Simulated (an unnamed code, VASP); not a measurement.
Two plane-wave programs on PtS2

File INCAR:

```
SYSTEM = PtS2
PREC = Accurate
ENCUT = 520
EDIFF = 1E-7
ISMEAR = -1
SIGMA = 0.02
LREAL = .False.
LASPH = .True.
NELM = 150
ALGO = Normal
ISIF = 2
LWAVE = .False.
LCHARG = .True.
MAGMOM = 0 0 0 0 0 0 0 0 0 0 0 0 0 0 0 0 0 0
LORBIT = 11
LSORBIT = .True.
GGA_COMPAT = .False.
LORBMOM = .True.
LMAXMIX = 4
GGA = PE
LVHAR = .True.
NBANDS = 60
```

File KPOINTS:

```
regular mesh
0
Gamma
  6 6 6
  0 0 0
```

File POSCAR:

```
PtS2
1.0
    5.4233923774      0.0000000000      0.0000000000
    0.0000000000      5.4233923774      0.0000000000
    0.0000000000      0.0000000000      3.7881554414
Pt S
2 4
Direct
    0.0000000000      0.0000000000      0.0000000000
    0.5000000000      0.5000000000      0.5000000000
    0.3093123642      0.3093123642      0.0000000000
    0.1906876358      0.8093123642      0.5000000000
    0.8093123642      0.1906876358      0.5000000000
    0.6906876358      0.6906876358      0.0000000000
```

Input for the unnamed code:

```yaml
crystal:
  lattice:
    - [5.4233923774, 0.0, 0.0]
    - [0.0, 5.4233923774, 0.0]
    - [0.0, 0.0, 3.7881554414]
  atoms:
    - { symbol: Pt, position: [0.0, 0.0, 0.0] }
    - { symbol: Pt, position: [0.5, 0.5, 0.5] }
    - { symbol: S, position: [0.3093123642, 0.3093123642, 0.0] }
    - { symbol: S, position: [0.1906876358, 0.8093123642, 0.5] }
    - { symbol: S, position: [0.8093123642, 0.1906876358, 0.5] }
    - { symbol: S, position: [0.6906876358, 0.6906876358, 0.0] }
kpoints:
  mp_grid: { grid: [6, 6, 6] }
  band_path:
    path:
      - [0.0, 0.0, 0.0]
      - [0.0, 0.5, 0.0]
      - [0.5, 0.5, 0.0]
      - [0.0, 0.0, 0.5]
      - [0.0, 0.5, 0.5]
      - [0.5, 0.5, 0.5]
      - [0.45, 0.5, 0.0]
      - [0.0, 0.0, 0.2]
    npoints: 1
hamiltonian:
  xc: pbe
scf:
  occupations: { method: fermi_dirac, width: 0.02 }
  n_extra_bands: 10
magnetization:
  noncollinear: true
  spin_orbit: true
output:
  forces: true
  stress: true
  eigenvalues: true
  write_density: true
  write_potential: true
  elf: true
  volumetric_format: npy
```

Alike in both runs: task single point; functional PBE; k mesh 6 × 6 × 6; occupations fermi-dirac, width 0.02 eV; non-collinear spin, spin-orbit coupling.

|  | VASP | unnamed code |
| --- | --- | --- |
| version | VASP 6.6.1 | unnamed code |
| potentials or method | VASP PAW PBE potentials, release 64 (Pt, S) | plane waves, PAW |
| plane-wave cutoff (eV) | 520 | 420 |
| valence electrons in the cell | 44 | 60 |

The unnamed code gave:

* pressure (GPa): 2.5
* traceless stress, the component that is largest in VASP (GPa): 0.36
* rms of the force components (eV/Å): 0.001

Q: What did VASP give for the same quantities?

A: Pressure (GPa): 2.3; traceless stress, the component that is largest in VASP (GPa): 0.31; rms of the force components (eV/Å): 0.004.

Atom by atom the forces differ by 0.003 eV/Å (rms over components). VASP's potentials hold 44 valence electrons a cell and the unnamed code's 60, so a difference there can come from the potentials and not from the codes.

How long it took:

- unnamed code: 41 s of wall time on 1 NVIDIA H100 GPU, with 2 threads of an AMD EPYC 7R13 (Zen 3).

Each time is that of a single run on a shared host, so it is rough. A run may also have computed things that aren't shown. The unnamed code was a development build. These times show the scale of the cost.
